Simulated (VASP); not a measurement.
Crystal: Al3Pt.

```
Al Pt
1.0
     4.11552    0.01810    0.00999
    -2.04209    3.50287   -0.06175
     0.02428   -0.15916   10.05320
Al Pt
6 2
Direct
  0.34400 0.66058 0.17006
  0.34179 0.66088 0.65498
  0.65712 0.32546 0.33574
  0.67279 0.33230 0.84593
  0.98759 0.01951 0.99321
  0.98998 0.00436 0.50771
  0.00894 0.99740 0.25395
  0.99777 0.99952 0.73842
```

```yaml
Program: VASP 6.6.1
Task: relaxation of cell and atoms
Functional: PBE
Potentials_or_basis: VASP PAW PBE potentials, release 64 (Al, Pt)
Cutoff: 600 eV
k_mesh: 6 × 6 × 2
Occupations: gaussian, width 0.2 eV
Spin: no spin polarisation
```

At the start: pressure 4.2 GPa; volume 18.16 Å³/atom.

Problem. How do energy, volume and symmetry change on relaxing?

Solution. Over 16 steps the energy falls by 51.7 meV/atom and the volume is 18.54 Å³/atom (+2.1 %); space group P1 (No. 1, to 0.1 Å) before, P-3m1 (No. 164, to 0.1 Å).

Step by step:
| step | energy change (eV) | largest force (eV/Å) | pressure (GPa) | volume (Å³) |
| --- | --- | --- | --- | --- |
| 1 | 0.0000 | 2.0634 | 4.16 | 145.26 |
| 2 | -0.2609 | 0.4783 | -4.04 | 155.37 |
| 3 | -0.2903 | 0.5443 | -2.30 | 152.68 |
| 4 | -0.3706 | 0.3188 | 0.28 | 148.79 |
| 5 | -0.3710 | 0.3203 | 0.48 | 148.53 |
| 6 | -0.3890 | 0.2469 | 0.09 | 148.87 |
| 7 | -0.3916 | 0.2665 | -0.09 | 149.06 |
| 8 | -0.4011 | 0.1648 | -0.12 | 148.94 |
| 9 | -0.4075 | 0.1248 | -0.14 | 148.74 |
| 10 | -0.4115 | 0.0775 | 0.24 | 148.17 |
| 11 | -0.4115 | 0.0779 | 0.24 | 148.17 |
| 12 | -0.4124 | 0.0424 | -0.28 | 148.80 |
| 13 | -0.4125 | 0.0406 | -0.15 | 148.64 |
| 14 | -0.4133 | 0.0421 | 0.00 | 148.38 |
| 15 | -0.4133 | 0.0469 | 0.04 | 148.32 |
| 16 | -0.4137 | 0.0180 | 0.01 | 148.34 |

Final structure:
```xyz
8
Lattice="4.1362 0.0025 0.0018 -2.0666 3.5818 -0.0018 0.0041 -0.0049 10.0095" Properties=species:S:1:pos:R:3 pbc="T T T"
Al    0.0073    2.3840    1.5717
Al    0.0021    2.3877    6.5784
Al    2.0712    1.1909    3.4339
Al    2.0668    1.1964    8.4327
Al    4.1330    0.0061    0.0026
Al   -2.0618    3.5763    5.0029
Pt   -2.0625    3.5766    2.5012
Pt    4.1363    0.0021    7.5098
```

Timing: the PBE cell relaxation behind this (8 atoms in its input) took 24 min (wall time) on one MPI rank of Intel Xeon Platinum 8259CL (Skylake/Cascade Lake). The command was `mpirun -np 1 vasp_std > vasp.out`. The host was shared, so the time is rough.
